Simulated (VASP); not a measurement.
# LaAgS2 (P1) in VASP: single point with r2SCAN

Aim: the single point of LaAgS2 with r2SCAN.

Program: VASP 6.6.1. These are calculated values, not measurements. Logs are shortened: lines on timing, memory, paths and dates and some standing lists are left out, and cuts for length are marked.

## (1) The cell of the first run

The typed cell holds 4 atoms: a = 6.419 Å, b = 6.419 Å, c = 6.419 Å, α = 38.76°, β = 38.76°, γ = 38.76°.

## (2) Single point, r2SCAN

POSCAR reads:

```
LaAgS2
1.0
    2.1300357316      1.2297767030      5.9292429295
   -2.1300357316      1.2297767030      5.9292429295
    0.0000000000     -2.4595534060      5.9292429295
Ag La S
1 1 2
Direct
    0.9845965886      0.0000905689      0.0026164612
    0.5196942873      0.4977538102      0.4934395667
    0.2348445226      0.2736457497      0.2473772227
    0.7316530053      0.7357811050      0.7722435615
```

INCAR.step1 reads:

```
SYSTEM = LaAgS2
PREC = Accurate
ENCUT = 520
ISMEAR = -1
SIGMA = 0.039
LREAL = .False.
LASPH = .True.
NELM = 80
NBANDS = 25
GGA = PE
ALGO = Normal
EDIFF = 1E-4
LWAVE = .True.
LCHARG = .False.
```

INCAR.step2 reads:

```
SYSTEM = LaAgS2
PREC = Accurate
ENCUT = 520
EDIFF = 1E-6
ISMEAR = -1
SIGMA = 0.039
LREAL = .False.
LASPH = .True.
NELM = 80
ALGO = Normal
ISIF = 2
LWAVE = .False.
LCHARG = .True.
METAGGA = R2SCAN
LMIXTAU = .True.
LELF = .True.
LVHAR = .True.
NBANDS = 25
ISTART = 1
```

KPOINTS reads:

```
regular mesh
0
Gamma
  4 4 4
  0 0 0
```

Potentials or basis: VASP PAW PBE potentials, release 64 (Ag, La, S).

Started as:

```sh
$ cat potpaw_PBE.64/Ag/POTCAR potpaw_PBE.64/La/POTCAR potpaw_PBE.64/S/POTCAR > POTCAR
$ cp INCAR.step1 INCAR
$ mpirun -np 1 vasp_std > vasp.out
$ cp INCAR.step2 INCAR
$ mpirun -np 1 vasp_std > vasp.out
```

OUTCAR:

```text
SYSTEM = LaAgS2
   PREC = Accurate
   ENCUT = 520
   EDIFF = 1E-6
   ISMEAR = -1
   LREAL = .False.
   LASPH = .True.
   NELM = 80
   ISIF = 2
   METAGGA = R2SCAN
   ISTART = 1

 ion  position               nearest neighbor table
   1  0.985  0.000  0.003-   3 2.76   4 2.83   3 2.84   3 2.85   4 2.87   4 2.94
   2  0.520  0.498  0.493-   3 2.75   4 2.83   3 2.88   3 2.95   4 2.96   4 3.04
   3  0.235  0.274  0.247-   2 2.75   1 2.76   1 2.84   1 2.85   2 2.88   2 2.95
   4  0.732  0.736  0.772-   2 2.83   1 2.83   1 2.87   1 2.94   2 2.96   2 3.04

  LATTYP: Found a trigonal (rhomboedric) cell.
 ALAT       =     6.4191373777
 COS(alpha) =     0.7797832075

  Lattice vectors:

 A1 = (   2.1300357316,   1.2297767030,   5.9292429295)
 A2 = (  -2.1300357316,   1.2297767030,   5.9292429295)
 A3 = (   0.0000000000,  -2.4595534060,   5.9292429295)

Analysis of symmetry for initial positions (statically):
=====================================================================
 Subroutine PRICEL returns:
 Original cell was already a primitive cell.

 Routine SETGRP: Setting up the symmetry group for a
 trigonal (rhombohedral) supercell.

 Subroutine GETGRP returns: Found  1 space group operations
 (whereof  1 operations were pure point group operations)
 out of a pool of 12 trial point group operations.

The static configuration has the point symmetry C_1 .

Analysis of symmetry for dynamics (positions and initial velocities):
=====================================================================
 Subroutine PRICEL returns:
 Original cell was already a primitive cell.

 Routine SETGRP: Setting up the symmetry group for a
 trigonal (rhombohedral) supercell.

 Subroutine GETGRP returns: Found  1 space group operations
 (whereof  1 operations were pure point group operations)
 out of a pool of 12 trial point group operations.

The dynamic configuration has the point symmetry C_1 .

 Subroutine INISYM returns: Found  1 space group operations
 (whereof  1 operations are pure point group operations),
 and found     1 'primitive' translations

----------------------------------------------------------------------------------------

                                     Primitive cell

  volume of cell :      93.1888

  direct lattice vectors                    reciprocal lattice vectors
     2.130035732  1.229776703  5.929242929     0.234737846  0.135525959  0.056218532
    -2.130035732  1.229776703  5.929242929    -0.234737846  0.135525959  0.056218532
     0.000000000 -2.459553406  5.929242929     0.000000000 -0.271051917  0.056218532

  length of vectors
     6.419137378  6.419137378  6.419137378     0.276820637  0.276820637  0.276820637

  position of ions in fractional coordinates (direct lattice)
     0.984596589  0.000090569  0.002616461
     0.519694287  0.497753810  0.493439567
     0.234844523  0.273645750  0.247377223
     0.731653005  0.735781105  0.772243561

  ion indices of the primitive-cell ions
   primitive index   ion index
                 1           1
                 2           2
                 3           3
                 4           4

----------------------------------------------------------------------------------------

 KPOINTS: regular mesh

Automatic generation of k-mesh.
 Grid dimensions read from file:
 generate k-points for:    4    4    4

 Generating k-lattice:

  Cartesian coordinates                     Fractional coordinates (reciprocal lattice)
     0.058684462  0.033881490  0.014054633     0.250000000 -0.000000000  0.000000000
    -0.058684462  0.033881490  0.014054633    -0.000000000  0.250000000  0.000000000
     0.000000000 -0.067762979  0.014054633     0.000000000  0.000000000  0.250000000

  Length of vectors
     0.069205159  0.069205159  0.069205159

  Shift w.r.t. Gamma in fractional coordinates (k-lattice)
     0.000000000  0.000000000  0.000000000

 Subroutine IBZKPT returns following result:
 ===========================================

 Found     36 irreducible k-points:

 Following reciprocal coordinates:
            Coordinates               Weight
  0.000000  0.000000  0.000000      1.000000
  0.250000 -0.000000  0.000000      2.000000
 -0.000000  0.250000  0.000000      2.000000
  0.000000  0.000000  0.250000      2.000000
  0.500000 -0.000000  0.000000      1.000000
 -0.000000  0.500000  0.000000      1.000000
[... 16 lines left out ...]
  0.250000  0.250000  0.250000      2.000000
  0.500000  0.250000  0.250000      2.000000
 [... further k-points ...]
   k-points           NKPTS =     36   k-points in BZ     NKDIM =     36   number of bands    NBANDS=     25
   number of dos      NEDOS =    301   number of ions     NIONS =      4
   total plane-waves  NPLWV = 110592
   dimension x,y,z NGX =    48 NGY =   48 NGZ =   48
   dimension x,y,z NGXF=    96 NGYF=   96 NGZF=   96
   ions per type =               1   1   2
   NGX,Y,Z   is equivalent  to a cutoff of  12.43, 12.43, 12.43 a.u.
   NGXF,Y,Z  is equivalent  to a cutoff of  24.86, 24.86, 24.86 a.u.
 SYSTEM =  LaAgS2
   PREC   = accura    normal or accurate (medium, high low for compatibility)
   ISTART =      1    job   : 0-new  1-cont  2-samecut
   ICHARG =      0    charge: 1-file 2-atom 10-const
   ISPIN  =      1    spin polarized calculation?
   LNONCOLLINEAR =      F non collinear calculations
   LSORBIT =      F    spin-orbit coupling
   LASPH  =      T    aspherical Exc in radial PAW
   ENCUT  =  520.0 eV  38.22 Ry    6.18 a.u.  11.94 11.94 11.94*2*pi/ulx,y,z
   NELM   =     80;   NELMIN=  2; NELMDL=  0     # of ELM steps
   EDIFF  = 0.1E-05   stopping-criterion for ELM
   LREAL  =      F    real-space projection
   EDIFFG = 0.1E-04   stopping-criterion for IOM
   NSW    =      0    number of steps for IOM
   IBRION =     -1    ionic relax: 0-MD 1-quasi-New 2-CG
   NFREE  =      0    steps in history (QN), initial steepest desc. (CG)
   ISIF   =      2    stress and relaxation
   ISYM   =      2    0-nonsym 1-usesym 2-fastsym
   POTIM  = 0.5000    time-step for ionic-motion
   TEBEG  =    0.0;   TEEND  =   0.0 temperature during run
   PSTRESS=    0.0 pullay stress
   NELECT =      34.0000    total number of electrons
   NUPDOWN=      -1.0000    fix difference up-down
   EMIN   =  10.00;   EMAX   =-10.00  energy-range for DOS
   EFERMI =   0.00;   METHOD = LEGACY
   ISMEAR =    -1;   SIGMA  =   0.04  broadening in eV -4-tet -1-fermi 0-gaus
   EFERMI_NEDOS =   21; number of points for ismear=-14 and -15
   IALGO  =     38    algorithm
   IMIX   =      4    mixing-type and parameters
     AMIX     =   0.40;   BMIX     =  1.00
     AMIX_MAG =   1.60;   BMIX_MAG =  1.00
  volume/ion in A,a.u.               =      23.30       157.22
  Fermi-wavevector in a.u.,A,eV,Ry     =   1.169804  2.210610 18.618789  1.368442
  Thomas-Fermi vector in A             =   2.306272
   LORBIT       =      0    0 simple, 1 ext, 2 COOP (PROOUT), +10 PAW based schemes
   METAGGA = R2SCAN    functional components
   LHFCALC =     F    Hartree Fock is set to
   AEXX    =    0.0000 exact exchange contribution
   IVDW    =     0    specifies the selected vdW correction
   LEPSILON=     F    determine dielectric tensor
   LRPA    =     F    only Hartree local field effects (RPA)
 non-spin polarized calculation
  energy-cutoff  :      520.00
  volume of cell :       93.19
 maximum number of plane-waves:      2524
   NGX = 23   NGY = 23   NGZ = 23

 number of electron      34.0000001 magnetization

 Free energy of the ion-electron system (eV)
  ---------------------------------------------------
  ext. energy  EPLUGINS =         0.00000000
  ---------------------------------------------------
  free energy    TOTEN  =       -73.25598783 eV

  energy without entropy =      -73.25598783  energy(sigma->0) =      -73.25598783

 E-fermi :   6.5667     XC(G=0): -10.5517

 val. band max:        5.6470792811   @ k =  -0.2500   0.0000  -0.2500
 cond. band min:       8.1664318311   @ k =  -0.0000   0.5000   0.5000
 fundamental gap:      2.5193525500
 Fermi energy:         6.5666690138

 k-point     1 :       0.0000    0.0000    0.0000
  band No.  band energies     occupation
      1     -27.1233      2.00000
      2     -10.8179      2.00000
      3     -10.3018      2.00000
      4     -10.2714      2.00000
      5      -6.8944      2.00000
      6      -5.4793      2.00000
[... 17 lines left out ...]
     24       9.5547      0.00000
     25       9.6135      0.00000

 k-point     2 :       0.2500   -0.0000    0.0000
  band No.  band energies     occupation
      1     -27.1040      2.00000
      2     -10.7604      2.00000
      3     -10.6414      2.00000
      4     -10.3310      2.00000
      5      -6.4128      2.00000
      6      -5.7733      2.00000
[... 17 lines left out ...]
     24       9.5255      0.00000
     25       9.6319      0.00000

 k-point     3 :      -0.0000    0.2500    0.0000
  band No.  band energies     occupation
      1     -27.1045      2.00000
      2     -10.7630      2.00000
      3     -10.5951      2.00000
      4     -10.3549      2.00000
      5      -6.4790      2.00000
      6      -5.7188      2.00000
[... 17 lines left out ...]
     24       9.5352      0.00000
     25       9.6525      0.00000

 k-point     4 :       0.0000    0.0000    0.2500
  band No.  band energies     occupation
      1     -27.1039      2.00000
      2     -10.7425      2.00000
      3     -10.6528      2.00000
      4     -10.3420      2.00000
      5      -6.3764      2.00000
      6      -5.8123      2.00000
[... 17 lines left out ...]
     24       9.5074      0.00000
     25       9.6111      0.00000

 k-point     5 :       0.5000   -0.0000    0.0000
  band No.  band energies     occupation
      1     -27.0844      2.00000
      2     -11.0661      2.00000
      3     -10.5254      2.00000
      4     -10.3876      2.00000
      5      -6.4598      2.00000
      6      -5.5613      2.00000
[... 17 lines left out ...]
     24       9.5284      0.00000
     25       9.7046      0.00000

 k-point     6 :      -0.0000    0.5000    0.0000
  band No.  band energies     occupation
      1     -27.0855      2.00000
      2     -11.0189      2.00000
      3     -10.5143      2.00000
      4     -10.4153      2.00000
      5      -6.4998      2.00000
      6      -5.5454      2.00000
[... 17 lines left out ...]
     24       9.5488      0.00000
     25       9.7322      0.00000
[... 393 lines left out ...]
 k-point    21 :       0.5000   -0.0000    0.5000
  band No.  band energies     occupation
      1     -27.0855      2.00000
      2     -11.0246      2.00000
      3     -10.5164      2.00000
      4     -10.4158      2.00000
      5      -6.4068      2.00000
      6      -5.6238      2.00000
[... 17 lines left out ...]
     24       9.6282      0.00000
     25       9.6674      0.00000

 k-point    22 :      -0.0000    0.5000    0.5000
  band No.  band energies     occupation
      1     -27.0844      2.00000
      2     -11.0661      2.00000
      3     -10.5304      2.00000
      4     -10.3879      2.00000
      5      -6.4078      2.00000
      6      -5.5993      2.00000
[... 17 lines left out ...]
     24       9.6085      0.00000
     25       9.6309      0.00000

 k-point    23 :       0.2500    0.2500    0.2500
  band No.  band energies     occupation
      1     -27.1232      2.00000
      2     -10.8433      2.00000
      3     -10.3022      2.00000
      4     -10.2718      2.00000
      5      -6.7159      2.00000
      6      -5.6594      2.00000
[... 17 lines left out ...]
     24       9.4870      0.00000
     25       9.5557      0.00000

 k-point    24 :       0.5000    0.2500    0.2500
  band No.  band energies     occupation
      1     -27.1039      2.00000
      2     -10.7664      2.00000
      3     -10.6532      2.00000
      4     -10.3314      2.00000
      5      -6.3600      2.00000
      6      -5.7739      2.00000
[... 17 lines left out ...]
     24       9.5050      0.00000
     25       9.5896      0.00000

 [... further k-points ...]
[... 5 lines left out ...]
  --------------------------------------------------------------------------------------
  -------------------------------------------------------------------------------------
  Total       -0.2216550      0.3860321      0.0286870      0.4592397     -0.4584217      0.6175905
  in kB       -3.8108734      6.6369775      0.4932107      7.8956229     -7.8815585     10.6181174
  external PRESSURE =       1.1064383 kB  Pullay stress =       0.0000000 kB

 VOLUME and BASIS-vectors are now :
 -----------------------------------------------------------------------------
  energy-cutoff  :      520.00
  volume of cell :       93.19
      direct lattice vectors                 reciprocal lattice vectors
     2.130035732  1.229776703  5.929242929     0.234737846  0.135525959  0.056218532
    -2.130035732  1.229776703  5.929242929    -0.234737846  0.135525959  0.056218532
     0.000000000 -2.459553406  5.929242929     0.000000000 -0.271051917  0.056218532

 POSITION                                       TOTAL-FORCE (eV/Angst)
 -----------------------------------------------------------------------------------
      2.09703      1.20451      5.85396         0.002899      0.018058      0.141523
      0.04673      0.03759      8.95842        -0.432096     -0.358648     -0.571797
     -0.08265      0.01689      4.48172         0.450348     -0.012307      0.177793
     -0.00879     -0.09476     13.27959        -0.021151      0.352897      0.252480
 -----------------------------------------------------------------------------------
    total drift:                                0.000164     -0.000094     -0.000787

  FREE ENERGIE OF THE ION-ELECTRON SYSTEM (eV)
  ---------------------------------------------------
  free  energy   TOTEN  =       -73.2559878332 eV

  energy  without entropy=      -73.2559878332  energy(sigma->0) =      -73.25598783
```

Wall time 6.6 min (1 thread of Intel Xeon 6975P-C (Granite Rapids), shared host); peak memory 0.42 GiB.

Results:

```
Free energy            : -73.2560 eV
Pressure               : 0.1 GPa
Largest force          : 0.801 eV/Å
Band gap on the k mesh : 2.52 eV (least direct gap 2.56 eV)
```

Forces in eV/Å, atoms in the order of the input:
```
Ag   0.003  0.018  0.142
La  -0.432 -0.359 -0.572
S    0.450 -0.012  0.178
S   -0.021  0.353  0.252
```

Stress tensor (GPa, compression positive):
```
-0.38  0.79  1.06
 0.79  0.66 -0.79
 1.06 -0.79  0.05
```

Levels at points of the mesh, in eV from the valence-band top:
| k point | band 15 | band 16 | band 17 | band 18 | band 19 | band 20 |
| --- | --- | --- | --- | --- | --- | --- |
| (0.00, 0.00, 0.00) | -1.14 | -1.04 | -0.61 | 2.85 | 3.31 | 3.37 |
| (0.50, 0.00, 0.00) | -2.23 | -0.31 | -0.15 | 2.82 | 3.27 | 3.53 |
| (0.00, 0.50, 0.00) | -2.27 | -0.27 | -0.19 | 2.99 | 3.38 | 3.51 |
| (0.00, 0.00, 0.50) | -2.20 | -0.34 | -0.13 | 2.82 | 3.27 | 3.53 |
| (0.50, 0.50, 0.00) | -1.24 | -0.81 | -0.54 | 2.54 | 3.32 | 3.48 |
| (0.50, 0.00, 0.50) | -1.33 | -1.00 | -0.49 | 2.64 | 3.37 | 3.46 |
| (0.00, 0.50, 0.50) | -1.21 | -0.94 | -0.53 | 2.52 | 3.27 | 3.48 |
| (0.50, 0.50, 0.50) | -2.12 | -0.21 | -0.08 | 3.03 | 3.13 | 3.26 |

Caveat: the k points lie up to 0.43 Å⁻¹ apart; the PAW data sets were made with another functional, which shifts forces and pressure a little; spin-orbit coupling is left out, which moves the levels of the heavy elements. A k mesh can miss the band edges.
